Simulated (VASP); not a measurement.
# CsSnI3 (Pm-3m) in VASP: further runs

The runs below take CsSnI3 through single point, with PBEsol.

Program: VASP 6.6.1. These are calculated values, not measurements. Logs are shortened: lines on timing, memory, paths and dates and some standing lists are left out, and cuts for length are marked.

## 1. The cell of the first run

It takes space group Pm-3m (No. 221, cubic). Conventional cell: a = 6.079 Å, b = 6.079 Å, c = 6.079 Å, α = 90.00°, β = 90.00°, γ = 90.00°. Cs (site symmetry m-3m) has 12 I at 4.30 Å and 8 Sn at 5.26 Å within 5.6 Å. Sn (site symmetry m-3m) has 6 I at 3.04 Å within 4.0 Å. Within 4.0 Å of I (site symmetry 4/mmm) lie 2 Sn at 3.04 Å.

## 2. Single point, PBEsol

Input file INCAR:

```
SYSTEM = CsSnI3
ALGO = Normal
EDIFF = 1E-6
ENCUT = 500
GGA = PS
GGA_COMPAT = .FALSE.
ISIF = 2
ISMEAR = 0
LASPH = .TRUE.
LCHARG = .FALSE.
LREAL = .FALSE.
LWAVE = .FALSE.
NBANDS = 30
NELM = 120
PREC = Accurate
SIGMA = 0.01
```

Input file KPOINTS:

```
k-points
0
G
  3 3 3
  0 0 0
```

Input file POSCAR:

```
CsSnI3
1.0
    6.0790175149      0.0000000000      0.0000000000
    0.0000000000      6.0790175149      0.0000000000
    0.0000000000      0.0000000000      6.0790175149
Cs Sn I
1 1 3
Direct
    0.0000000000      0.0000000000      0.0000000000
    0.5000000000      0.5000000000      0.5000000000
    0.0000000000      0.5000000000      0.5000000000
    0.5000000000      0.0000000000      0.5000000000
    0.5000000000      0.5000000000      0.0000000000
```

Potentials or basis: VASP PAW PBE potentials, release 64 (Cs_sv, Sn_d, I).

On the command line:

```sh
$ cat potpaw_PBE.64/Cs_sv/POTCAR potpaw_PBE.64/Sn_d/POTCAR potpaw_PBE.64/I/POTCAR > POTCAR
$ mpirun -np 1 vasp_std > vasp.out
```

OUTCAR:

```text
SYSTEM = CsSnI3
   EDIFF = 1E-6
   ENCUT = 500
   GGA = PS
   ISIF = 2
   ISMEAR = 0
   LASPH = .TRUE.
   LREAL = .FALSE.
   NELM = 120
   PREC = Accurate

 ion  position               nearest neighbor table
   1  0.000  0.000  0.000-
   2  0.500  0.500  0.500-   3 3.04   4 3.04   5 3.04   5 3.04   4 3.04   3 3.04
   3  0.000  0.500  0.500-   2 3.04   2 3.04
   4  0.500  0.000  0.500-   2 3.04   2 3.04
   5  0.500  0.500  0.000-   2 3.04   2 3.04

  LATTYP: Found a simple cubic cell.
 ALAT       =     6.0790175149

  Lattice vectors:

 A1 = (   6.0790175149,   0.0000000000,   0.0000000000)
 A2 = (   0.0000000000,   6.0790175149,   0.0000000000)
 A3 = (   0.0000000000,   0.0000000000,   6.0790175149)

Analysis of symmetry for initial positions (statically):
=====================================================================
 Subroutine PRICEL returns:
 Original cell was already a primitive cell.

 Routine SETGRP: Setting up the symmetry group for a
 simple cubic supercell.

 Subroutine GETGRP returns: Found 48 space group operations
 (whereof 48 operations were pure point group operations)
 out of a pool of 48 trial point group operations.

The static configuration has the point symmetry O_h .

Analysis of symmetry for dynamics (positions and initial velocities):
=====================================================================
 Subroutine PRICEL returns:
 Original cell was already a primitive cell.

 Routine SETGRP: Setting up the symmetry group for a
 simple cubic supercell.

 Subroutine GETGRP returns: Found 48 space group operations
 (whereof 48 operations were pure point group operations)
 out of a pool of 48 trial point group operations.

The dynamic configuration has the point symmetry O_h .

 Subroutine INISYM returns: Found 48 space group operations
 (whereof 48 operations are pure point group operations),
 and found     1 'primitive' translations

----------------------------------------------------------------------------------------

                                     Primitive cell

  volume of cell :     224.6468

  direct lattice vectors                    reciprocal lattice vectors
     6.079017515  0.000000000  0.000000000     0.164500266  0.000000000  0.000000000
     0.000000000  6.079017515  0.000000000     0.000000000  0.164500266  0.000000000
     0.000000000  0.000000000  6.079017515     0.000000000  0.000000000  0.164500266

  length of vectors
     6.079017515  6.079017515  6.079017515     0.164500266  0.164500266  0.164500266

  position of ions in fractional coordinates (direct lattice)
     0.000000000  0.000000000  0.000000000
     0.500000000  0.500000000  0.500000000
     0.000000000  0.500000000  0.500000000
     0.500000000  0.000000000  0.500000000
     0.500000000  0.500000000  0.000000000

  ion indices of the primitive-cell ions
   primitive index   ion index
                 1           1
                 2           2
                 3           3
                 4           4
                 5           5

----------------------------------------------------------------------------------------

 KPOINTS: k-points

Automatic generation of k-mesh.
 Grid dimensions read from file:
 generate k-points for:    3    3    3

 Generating k-lattice:

  Cartesian coordinates                     Fractional coordinates (reciprocal lattice)
     0.054833422  0.000000000  0.000000000     0.333333333  0.000000000  0.000000000
     0.000000000  0.054833422  0.000000000     0.000000000  0.333333333  0.000000000
     0.000000000  0.000000000  0.054833422     0.000000000  0.000000000  0.333333333

  Length of vectors
     0.054833422  0.054833422  0.054833422

  Shift w.r.t. Gamma in fractional coordinates (k-lattice)
     0.000000000  0.000000000  0.000000000

 Subroutine IBZKPT returns following result:
 ===========================================

 Found      4 irreducible k-points:

 Following reciprocal coordinates:
            Coordinates               Weight
  0.000000  0.000000  0.000000      1.000000
  0.333333  0.000000  0.000000      6.000000
  0.333333  0.333333  0.000000     12.000000
  0.333333  0.333333  0.333333      8.000000
   k-points           NKPTS =      4   k-points in BZ     NKDIM =      4   number of bands    NBANDS=     30
   number of dos      NEDOS =    301   number of ions     NIONS =      5
   total plane-waves  NPLWV = 110592
   dimension x,y,z NGX =    48 NGY =   48 NGZ =   48
   dimension x,y,z NGXF=    96 NGYF=   96 NGZF=   96
   ions per type =               1   1   3
   NGX,Y,Z   is equivalent  to a cutoff of  13.13, 13.13, 13.13 a.u.
   NGXF,Y,Z  is equivalent  to a cutoff of  26.25, 26.25, 26.25 a.u.
 SYSTEM =  CsSnI3
   PREC   = accura    normal or accurate (medium, high low for compatibility)
   ISTART =      0    job   : 0-new  1-cont  2-samecut
   ICHARG =      2    charge: 1-file 2-atom 10-const
   ISPIN  =      1    spin polarized calculation?
   LNONCOLLINEAR =      F non collinear calculations
   LSORBIT =      F    spin-orbit coupling
   LASPH  =      T    aspherical Exc in radial PAW
   ENCUT  =  500.0 eV  36.75 Ry    6.06 a.u.  11.08 11.08 11.08*2*pi/ulx,y,z
   NELM   =    120;   NELMIN=  2; NELMDL= -5     # of ELM steps
   EDIFF  = 0.1E-05   stopping-criterion for ELM
   LREAL  =      F    real-space projection
   EDIFFG = 0.1E-04   stopping-criterion for IOM
   NSW    =      0    number of steps for IOM
   IBRION =     -1    ionic relax: 0-MD 1-quasi-New 2-CG
   NFREE  =      0    steps in history (QN), initial steepest desc. (CG)
   ISIF   =      2    stress and relaxation
   ISYM   =      2    0-nonsym 1-usesym 2-fastsym
   POTIM  = 0.5000    time-step for ionic-motion
   TEBEG  =    0.0;   TEEND  =   0.0 temperature during run
   PSTRESS=    0.0 pullay stress
   NELECT =      44.0000    total number of electrons
   NUPDOWN=      -1.0000    fix difference up-down
   EMIN   =  10.00;   EMAX   =-10.00  energy-range for DOS
   EFERMI =   0.00;   METHOD = LEGACY
   ISMEAR =     0;   SIGMA  =   0.01  broadening in eV -4-tet -1-fermi 0-gaus
   EFERMI_NEDOS =   21; number of points for ismear=-14 and -15
   IALGO  =     38    algorithm
   IMIX   =      4    mixing-type and parameters
     AMIX     =   0.40;   BMIX     =  1.00
     AMIX_MAG =   1.60;   BMIX_MAG =  1.00
  volume/ion in A,a.u.               =      44.93       303.20
  Fermi-wavevector in a.u.,A,eV,Ry     =   0.950734  1.796627 12.298238  0.903895
  Thomas-Fermi vector in A             =   2.079138
   LORBIT       =      0    0 simple, 1 ext, 2 COOP (PROOUT), +10 PAW based schemes
   GGA     = PS    functional components
   LHFCALC =     F    Hartree Fock is set to
   AEXX    =    0.0000 exact exchange contribution
   IVDW    =     0    specifies the selected vdW correction
   LEPSILON=     F    determine dielectric tensor
   LRPA    =     F    only Hartree local field effects (RPA)
 non-spin polarized calculation
 Gauss-broadening in eV      SIGMA  =   0.01
  energy-cutoff  :      500.00
  volume of cell :      224.65
 maximum number of plane-waves:      5728
 NGX is ok and might be reduce to    48

 number of electron      44.0000021 magnetization

 Free energy of the ion-electron system (eV)
  ---------------------------------------------------
  ext. energy  EPLUGINS =         0.00000000
  ---------------------------------------------------
  free energy    TOTEN  =       -15.31354402 eV

  energy without entropy =      -15.31354402  energy(sigma->0) =      -15.31354402

 E-fermi :   1.8255     XC(G=0):  -7.9556

 val. band max:        1.7770700720   @ k =   0.3333   0.3333   0.3333
 cond. band min:       4.8850697039   @ k =   0.3333   0.3333   0.3333
 fundamental gap:      3.1079996319
 Fermi energy:         1.8254844213

 k-point     1 :       0.0000    0.0000    0.0000
  band No.  band energies     occupation
      1     -18.9907      2.00000
      2     -18.5954      2.00000
      3     -18.5954      2.00000
      4     -18.5630      2.00000
      5     -18.5630      2.00000
      6     -18.5630      2.00000
      7     -10.3237      2.00000
      8      -9.4656      2.00000
      9      -9.4656      2.00000
     10      -5.7793      2.00000
     11      -5.7793      2.00000
     12      -5.7793      2.00000
     13      -2.8473      2.00000
     14      -1.7660      2.00000
     15      -1.7660      2.00000
     16      -1.7660      2.00000
     17       0.7896      2.00000
     18       0.7896      2.00000
     19       0.7896      2.00000
     20       0.9899      2.00000
     21       0.9899      2.00000
     22       0.9899      2.00000
     23       5.3092      0.00000
     24       6.1456      0.00000
     25       6.1456      0.00000
     26       6.4830      0.00000
     27       6.4830      0.00000
     28       6.4830      0.00000
     29       8.3540      0.00000
     30       8.3540      0.00000

 k-point     2 :       0.3333    0.0000    0.0000
  band No.  band energies     occupation
      1     -18.9903      2.00000
      2     -18.5954      2.00000
      3     -18.5936      2.00000
      4     -18.5632      2.00000
      5     -18.5632      2.00000
      6     -18.5630      2.00000
      7     -10.1769      2.00000
      8      -9.6522      2.00000
      9      -9.4625      2.00000
     10      -5.7712      2.00000
     11      -5.7712      2.00000
     12      -5.7580      2.00000
     13      -3.7513      2.00000
     14      -1.6776      2.00000
     15      -1.6776      2.00000
     16      -0.2430      2.00000
     17       0.5927      2.00000
     18       0.5927      2.00000
     19       0.6360      2.00000
     20       0.8632      2.00000
     21       0.8632      2.00000
     22       1.2233      2.00000
     23       5.4584      0.00000
     24       6.3887      0.00000
     25       6.7881      0.00000
     26       6.8721      0.00000
     27       7.0300      0.00000
     28       7.4644      0.00000
     29       7.4644      0.00000
     30       7.9736      0.00000

 k-point     3 :       0.3333    0.3333    0.0000
  band No.  band energies     occupation
      1     -18.9898      2.00000
      2     -18.5945      2.00000
      3     -18.5926      2.00000
      4     -18.5634      2.00000
      5     -18.5632      2.00000
      6     -18.5632      2.00000
      7     -10.0304      2.00000
      8      -9.6814      2.00000
      9      -9.5865      2.00000
     10      -5.7749      2.00000
     11      -5.7649      2.00000
     12      -5.7645      2.00000
     13      -4.4365      2.00000
     14      -1.5582      2.00000
     15      -0.3904      2.00000
     16      -0.3352      2.00000
     17       0.2553      2.00000
     18       0.5086      2.00000
     19       0.5901      2.00000
     20       0.7712      2.00000
     21       1.2493      2.00000
     22       1.6138      2.00000
     23       5.1558      0.00000
     24       5.4066      0.00000
     25       6.9262      0.00000
     26       7.2518      0.00000
     27       7.4023      0.00000
     28       7.5559      0.00000
     29       7.8313      0.00000
     30       7.8563      0.00000

 k-point     4 :       0.3333    0.3333    0.3333
  band No.  band energies     occupation
      1     -18.9894      2.00000
      2     -18.5926      2.00000
      3     -18.5926      2.00000
      4     -18.5634      2.00000
      5     -18.5634      2.00000
      6     -18.5634      2.00000
      7      -9.9140      2.00000
      8      -9.6740      2.00000
      9      -9.6740      2.00000
     10      -5.7922      2.00000
     11      -5.7922      2.00000
     12      -5.7721      2.00000
     13      -5.0531      2.00000
     14      -0.2946      2.00000
     15      -0.2850      2.00000
     16      -0.2850      2.00000
     17       0.0234      2.00000
     18       0.0234      2.00000
     19       1.2238      2.00000
     20       1.2238      2.00000
     21       1.2801      2.00000
     22       1.7771      2.00000
     23       4.8851      0.00000
     24       4.8851      0.00000
     25       5.3754      0.00000
     26       6.5581      0.00000
     27       7.3056      0.00000
     28       7.3056      0.00000
     29       7.6220      0.00000
     30       8.3415      0.00000

------------------------ aborting loop because EDIFF is reached ----------------------------------------

  FORCE on cell =-STRESS in cart. coord.  units (eV):
  Direction    XX          YY          ZZ          XY          YZ          ZX
  --------------------------------------------------------------------------------------
  -------------------------------------------------------------------------------------
  Total        0.1269325      0.1269325      0.1269325      0.0000000      0.0000000      0.0000000
  in kB        0.9052810      0.9052810      0.9052810      0.0000000      0.0000000      0.0000000
  external PRESSURE =       0.9052810 kB  Pullay stress =       0.0000000 kB

 VOLUME and BASIS-vectors are now :
 -----------------------------------------------------------------------------
  energy-cutoff  :      500.00
  volume of cell :      224.65
      direct lattice vectors                 reciprocal lattice vectors
     6.079017515  0.000000000  0.000000000     0.164500266  0.000000000  0.000000000
     0.000000000  6.079017515  0.000000000     0.000000000  0.164500266  0.000000000
     0.000000000  0.000000000  6.079017515     0.000000000  0.000000000  0.164500266

 POSITION                                       TOTAL-FORCE (eV/Angst)
 -----------------------------------------------------------------------------------
      0.00000      0.00000      0.00000         0.000000      0.000000      0.000000
      3.03951      3.03951      3.03951         0.000000      0.000000      0.000000
      0.00000      3.03951      3.03951         0.000000      0.000000      0.000000
      3.03951      0.00000      3.03951         0.000000      0.000000      0.000000
      3.03951      3.03951      0.00000         0.000000      0.000000      0.000000
 -----------------------------------------------------------------------------------
    total drift:                                0.000000     -0.000000     -0.000000

  FREE ENERGIE OF THE ION-ELECTRON SYSTEM (eV)
  ---------------------------------------------------
  free  energy   TOTEN  =       -15.3135440230 eV

  energy  without entropy=      -15.3135440230  energy(sigma->0) =      -15.31354402
```

Run time: 40 s. Hardware: 1 thread of Intel Xeon 8481C, shared host; peak memory 0.32 GiB.

What came out:

```
Free energy            : -15.3135 eV
Pressure               : 0.1 GPa
Band gap on the k mesh : 3.11 eV
```

Caveat: the PAW data sets were made with another functional, which shifts forces and pressure a little; spin-orbit coupling is left out, which moves the levels of the heavy elements; an odd mesh through Γ misses points on the zone boundary, where band edges can lie.

(Part 1 of 2 ends here.)
